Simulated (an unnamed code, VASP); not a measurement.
**CaO: VASP beside the unnamed code**

```
Ca O
1.0
     0.00000    2.42560    2.42560
     2.42560    0.00000    2.42560
     2.42560    2.42560    0.00000
Ca O
1 1
Direct
  0.00000 0.00000 0.00000
  0.50000 0.50000 0.50000
```

Change from the starting cell: hydrostatic strain +1.2%.

Alike in both runs: task single point; functional PBE; k mesh 10 × 10 × 10; occupations fermi-dirac, width 0.02 eV; no spin polarisation.

|  | VASP | unnamed code |
| --- | --- | --- |
| version | VASP 6.6.1 | unnamed code |
| potentials or method | VASP PAW PBE potentials, release 64 (Ca_sv, O) | plane waves, PAW |
| plane-wave cutoff (eV) | 520 | 420 |
| valence electrons in the cell | 16 | 16 |

```csv
,VASP,unnamed code,unnamed code less VASP
gap on the k mesh at the Fermi level (eV),3.64,3.66,+0.018
pressure (GPa),-0.8,-1.3,-0.50
```

How long it took:

- unnamed code: 0.45 s of wall time on 4 threads of an Arm Neoverse V2, started by `dft run input.yaml --threads 4 --pin off --max-ram 5529MiB --backend cpu --events-out ev --progress --plain --runs-dir out`.

Each time is that of a single run on a host shared with other jobs, which can slow it. A run may also have computed things that aren't shown. The unnamed code was a development build. These times show the scale of the cost.
